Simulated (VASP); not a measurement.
# BeH2 (I4/mmm) in VASP: single point with PBE

Aim: the single point of BeH2 with PBE.

Program: VASP 6.6.1. These are calculated values, not measurements. Logs are shortened: lines on timing, memory, paths and dates and some standing lists are left out, and cuts for length are marked.

## Step 1: The cell of the first run

It takes space group I4/mmm (No. 139, tetragonal). Conventional cell: a = 2.287 Å, b = 2.287 Å, c = 7.258 Å, α = 90.00°, β = 90.00°, γ = 90.00°. Within 2.7 Å of Be (site symmetry 4/mmm) lie 10 H at 2.03 to 2.40 Å and 4 Be at 2.29 Å. H (site symmetry 4mm) has 9 H at 1.99 to 2.47 Å and 5 Be at 2.03 to 2.40 Å within 2.6 Å.

The cell was generated, and may not be a known phase.

## Step 2: Single point, PBE

INCAR

```
PREC = Accurate
ENCUT = 600
EDIFF = 1E-6
ISMEAR = 0
SIGMA = 0.1
LREAL = F
LASPH = T
NELM = 120
ALGO = Normal
ISIF = 2
LWAVE = F
LCHARG = F
GGA = PE
NBANDS = 9
GGA_COMPAT = F
```

KPOINTS

```
Automatic mesh
0
Gamma
  10 10 10
```

POSCAR

```
BeH2
1.0
   -1.1435310000      1.1435310000      3.6291996000
    1.1435310000     -1.1435310000      3.6291996000
    1.1435310000      1.1435310000     -3.6291996000
Be H
1 2
Direct
    0.0000000000      0.0000000000      0.0000000000
    0.6699144800      0.6699144800      0.0000000000
    0.3300855200      0.3300855200      0.0000000000
```

Potentials or basis: VASP PAW PBE potentials, release 64 (Be, H).

Started as:

```console
$ cat potpaw_PBE.64/Be/POTCAR potpaw_PBE.64/H/POTCAR > POTCAR
$ mpirun -np 1 vasp_std > vasp.out
```

OUTCAR:

```text
PREC = Accurate
   ENCUT = 600
   EDIFF = 1E-6
   ISMEAR = 0
   LREAL = F
   LASPH = T
   NELM = 120
   ISIF = 2
   GGA = PE

 ion  position               nearest neighbor table
   1  0.000  0.000  0.000-
   2  0.670  0.670  0.000-
   3  0.330  0.330  0.000-

  LATTYP: Found a body centered tetragonal cell.
 ALAT       =     2.2870620000
 C/A-ratio  =     3.1736783699

  Lattice vectors:

 A1 = (  -1.1435310000,   1.1435310000,   3.6291996000)
 A2 = (   1.1435310000,  -1.1435310000,   3.6291996000)
 A3 = (   1.1435310000,   1.1435310000,  -3.6291996000)

Analysis of symmetry for initial positions (statically):
=====================================================================
 Subroutine PRICEL returns:
 Original cell was already a primitive cell.

 Routine SETGRP: Setting up the symmetry group for a
 body centered tetragonal supercell.

 Subroutine GETGRP returns: Found 16 space group operations
 (whereof 16 operations were pure point group operations)
 out of a pool of 16 trial point group operations.

The static configuration has the point symmetry D_4h.

Analysis of symmetry for dynamics (positions and initial velocities):
=====================================================================
 Subroutine PRICEL returns:
 Original cell was already a primitive cell.

 Routine SETGRP: Setting up the symmetry group for a
 body centered tetragonal supercell.

 Subroutine GETGRP returns: Found 16 space group operations
 (whereof 16 operations were pure point group operations)
 out of a pool of 16 trial point group operations.

The dynamic configuration has the point symmetry D_4h.

 Subroutine INISYM returns: Found 16 space group operations
 (whereof 16 operations are pure point group operations),
 and found     1 'primitive' translations

----------------------------------------------------------------------------------------

                                     Primitive cell

  volume of cell :      18.9831

  direct lattice vectors                    reciprocal lattice vectors
    -1.143531000  1.143531000  3.629199600     0.000000000  0.437242191  0.137771425
     1.143531000 -1.143531000  3.629199600     0.437242191  0.000000000  0.137771425
     1.143531000  1.143531000 -3.629199600     0.437242191  0.437242191  0.000000000

  length of vectors
     3.973212307  3.973212307  3.973212307     0.458433964  0.458433964  0.618353837

  position of ions in fractional coordinates (direct lattice)
     0.000000000  0.000000000  0.000000000
     0.669914480  0.669914480  0.000000000
     0.330085520  0.330085520  0.000000000

  ion indices of the primitive-cell ions
   primitive index   ion index
                 1           1
                 2           2
                 3           3

----------------------------------------------------------------------------------------

 KPOINTS: Automatic mesh

Automatic generation of k-mesh.
 Grid dimensions read from file:
 generate k-points for:   10   10   10

 Generating k-lattice:

  Cartesian coordinates                     Fractional coordinates (reciprocal lattice)
     0.000000000  0.043724219  0.013777142     0.100000000 -0.000000000  0.000000000
     0.043724219  0.000000000  0.013777142    -0.000000000  0.100000000  0.000000000
     0.043724219  0.043724219  0.000000000     0.000000000  0.000000000  0.100000000

  Length of vectors
     0.045843396  0.045843396  0.061835384

  Shift w.r.t. Gamma in fractional coordinates (k-lattice)
     0.000000000  0.000000000  0.000000000

 Subroutine IBZKPT returns following result:
 ===========================================

 Found    102 irreducible k-points:

 Following reciprocal coordinates:
            Coordinates               Weight
  0.000000  0.000000  0.000000      1.000000
  0.100000  0.000000 -0.000000      8.000000
  0.200000  0.000000 -0.000000      8.000000
  0.300000  0.000000  0.000000      8.000000
  0.400000  0.000000 -0.000000      8.000000
  0.500000 -0.000000  0.000000      4.000000
[... 16 lines left out ...]
  0.300000  0.300000 -0.000000      8.000000
  0.400000  0.300000 -0.000000     16.000000
 [... further k-points ...]
   k-points           NKPTS =    102   k-points in BZ     NKDIM =    102   number of bands    NBANDS=      9
   number of dos      NEDOS =    301   number of ions     NIONS =      3
   total plane-waves  NPLWV =  32768
   dimension x,y,z NGX =    32 NGY =   32 NGZ =   32
   dimension x,y,z NGXF=    64 NGYF=   64 NGZF=   64
   ions per type =               1   2
   NGX,Y,Z   is equivalent  to a cutoff of  13.39, 13.39, 13.39 a.u.
   NGXF,Y,Z  is equivalent  to a cutoff of  26.78, 26.78, 26.78 a.u.
 SYSTEM =  unknown system
   PREC   = accura    normal or accurate (medium, high low for compatibility)
   ISTART =      0    job   : 0-new  1-cont  2-samecut
   ICHARG =      2    charge: 1-file 2-atom 10-const
   ISPIN  =      1    spin polarized calculation?
   LNONCOLLINEAR =      F non collinear calculations
   LSORBIT =      F    spin-orbit coupling
   LASPH  =      T    aspherical Exc in radial PAW
   ENCUT  =  600.0 eV  44.10 Ry    6.64 a.u.   7.94  7.94  7.94*2*pi/ulx,y,z
   NELM   =    120;   NELMIN=  2; NELMDL= -5     # of ELM steps
   EDIFF  = 0.1E-05   stopping-criterion for ELM
   LREAL  =      F    real-space projection
   EDIFFG = 0.1E-04   stopping-criterion for IOM
   NSW    =      0    number of steps for IOM
   IBRION =     -1    ionic relax: 0-MD 1-quasi-New 2-CG
   NFREE  =      0    steps in history (QN), initial steepest desc. (CG)
   ISIF   =      2    stress and relaxation
   ISYM   =      2    0-nonsym 1-usesym 2-fastsym
   POTIM  = 0.5000    time-step for ionic-motion
   TEBEG  =    0.0;   TEEND  =   0.0 temperature during run
   PSTRESS=    0.0 pullay stress
   NELECT =       4.0000    total number of electrons
   NUPDOWN=      -1.0000    fix difference up-down
   EMIN   =  10.00;   EMAX   =-10.00  energy-range for DOS
   EFERMI =   0.00;   METHOD = LEGACY
   ISMEAR =     0;   SIGMA  =   0.10  broadening in eV -4-tet -1-fermi 0-gaus
   EFERMI_NEDOS =   21; number of points for ismear=-14 and -15
   IALGO  =     38    algorithm
   IMIX   =      4    mixing-type and parameters
     AMIX     =   0.40;   BMIX     =  1.00
     AMIX_MAG =   1.60;   BMIX_MAG =  1.00
  volume/ion in A,a.u.               =       6.33        42.70
  Fermi-wavevector in a.u.,A,eV,Ry     =   0.974180  1.840933 12.912294  0.949027
  Thomas-Fermi vector in A             =   2.104619
   LORBIT       =      0    0 simple, 1 ext, 2 COOP (PROOUT), +10 PAW based schemes
   GGA     = PE    functional components
   LHFCALC =     F    Hartree Fock is set to
   AEXX    =    0.0000 exact exchange contribution
   IVDW    =     0    specifies the selected vdW correction
   LEPSILON=     F    determine dielectric tensor
   LRPA    =     F    only Hartree local field effects (RPA)
 non-spin polarized calculation
 Gauss-broadening in eV      SIGMA  =   0.10
  energy-cutoff  :      600.00
  volume of cell :       18.98
 maximum number of plane-waves:       662
   NGX = 15   NGY = 15   NGZ = 15

 number of electron       4.0000000 magnetization

 Free energy of the ion-electron system (eV)
  ---------------------------------------------------
  ext. energy  EPLUGINS =         0.00000000
  ---------------------------------------------------
  free energy    TOTEN  =        -8.06102426 eV

  energy without entropy =       -8.05656981  energy(sigma->0) =       -8.05879704

 E-fermi :   3.2095     XC(G=0):  -9.6427

 val. band max:        3.2070939759   @ k =  -0.2000   0.5000   0.1000
 cond. band min:       3.2601728526   @ k =   0.4000   0.3000   0.1000
 fundamental gap:      0.0530788766
 Fermi energy:         3.2094760769

 k-point     1 :       0.0000    0.0000    0.0000
  band No.  band energies     occupation
      1      -8.2863      2.00000
      2      -0.0904      2.00000
      3       4.2646      0.00000
      4      14.4354      0.00000
      5      15.5338      0.00000
      6      15.5338      0.00000
      7      21.9742      0.00000
      8      22.3507      0.00000
      9      25.0773      0.00000

 k-point     2 :       0.1000    0.0000   -0.0000
  band No.  band energies     occupation
      1      -8.0197      2.00000
      2      -0.0369      2.00000
      3       4.6901      0.00000
      4      13.2122      0.00000
      5      13.6530      0.00000
      6      15.7381      0.00000
      7      22.1302      0.00000
      8      23.2517      0.00000
      9      24.3520      0.00000

 k-point     3 :       0.2000    0.0000   -0.0000
  band No.  band energies     occupation
      1      -7.2275      2.00000
      2       0.1819      2.00000
      3       5.8477      0.00000
      4       9.7068      0.00000
      5      11.2546      0.00000
      6      16.3290      0.00000
      7      21.5368      0.00000
      8      22.8806      0.00000
      9      26.4520      0.00000

 k-point     4 :       0.3000    0.0000    0.0000
  band No.  band energies     occupation
      1      -5.9438      2.00000
      2       0.5974      2.00000
      3       6.2655      0.00000
      4       7.1864      0.00000
      5       9.0298      0.00000
      6      17.2167      0.00000
      7      20.7271      0.00000
      8      23.4000      0.00000
      9      28.0799      0.00000
[... 205 lines left out ...]
 k-point    22 :      -0.2000    0.2000    0.0000
  band No.  band energies     occupation
      1      -6.3570      2.00000
      2       1.8555      2.00000
      3       5.7385      0.00000
      4       9.3796      0.00000
      5      10.0778      0.00000
      6      12.8337      0.00000
      7      16.9557      0.00000
      8      22.4000      0.00000
      9      30.0820      0.00000

 k-point    23 :       0.3000    0.3000   -0.0000
  band No.  band energies     occupation
      1      -3.1198      2.00000
      2       0.6585      2.00000
      3       6.2329      0.00000
      4       7.0455      0.00000
      5      11.6413      0.00000
      6      12.9623      0.00000
      7      16.4889      0.00000
      8      19.3061      0.00000
      9      23.8177      0.00000

 k-point    24 :       0.4000    0.3000   -0.0000
  band No.  band energies     occupation
      1      -1.3711      2.00000
      2       1.3665      2.00000
      3       4.2297      0.00000
      4       7.1415      0.00000
      5      10.8107      0.00000
      6      13.8443      0.00000
      7      16.7919      0.00000
      8      18.1201      0.00000
      9      20.2975      0.00000

 [... further k-points ...]

------------------------ aborting loop because EDIFF is reached ----------------------------------------

  FORCE on cell =-STRESS in cart. coord.  units (eV):
  Direction    XX          YY          ZZ          XY          YZ          ZX
  --------------------------------------------------------------------------------------
  -------------------------------------------------------------------------------------
  Total       -1.8277180     -1.8277180     -2.1980413      0.0000000      0.0000000      0.0000000
  in kB     -154.2598967   -154.2598967   -185.5152825      0.0000000      0.0000000      0.0000000
  external PRESSURE =    -164.6783586 kB  Pullay stress =       0.0000000 kB

 VOLUME and BASIS-vectors are now :
 -----------------------------------------------------------------------------
  energy-cutoff  :      600.00
  volume of cell :       18.98
      direct lattice vectors                 reciprocal lattice vectors
    -1.143531000  1.143531000  3.629199600     0.000000000  0.437242191  0.137771425
     1.143531000 -1.143531000  3.629199600     0.437242191  0.000000000  0.137771425
     1.143531000  1.143531000 -3.629199600     0.437242191  0.437242191  0.000000000

 POSITION                                       TOTAL-FORCE (eV/Angst)
 -----------------------------------------------------------------------------------
      0.00000      0.00000      0.00000         0.000000      0.000000     -0.000000
      0.00000      0.00000      4.86251        -0.000000     -0.000000     -1.109624
      0.00000      0.00000      2.39589        -0.000000     -0.000000      1.109624
 -----------------------------------------------------------------------------------
    total drift:                               -0.000000     -0.000000      0.000000

  FREE ENERGIE OF THE ION-ELECTRON SYSTEM (eV)
  ---------------------------------------------------
  free  energy   TOTEN  =        -8.0610242627 eV

  energy  without entropy=       -8.0565698087  energy(sigma->0) =       -8.05879704
```

Wall time 11 s (1 thread of Intel Xeon 8481C, shared host); peak memory 0.17 GiB.

What came out:

```
Free energy            : -8.0610 eV
Pressure               : -16.5 GPa
Largest force          : 1.110 eV/Å
Band gap on the k mesh : zero (bands 2 and 3 overlap by 1.96 eV)
```

Forces on the atoms (eV/Å):
```
Be   0.000  0.000  0.000
H    0.000  0.000 -1.110
H    0.000  0.000  1.110
```

Caveat: the cell stands under tension; forces of over 1 eV/Å act on the atoms, so gaps and moduli don't describe the material at rest.

The gap in the log of VASP goes by the Fermi energy; the results here count the filled bands.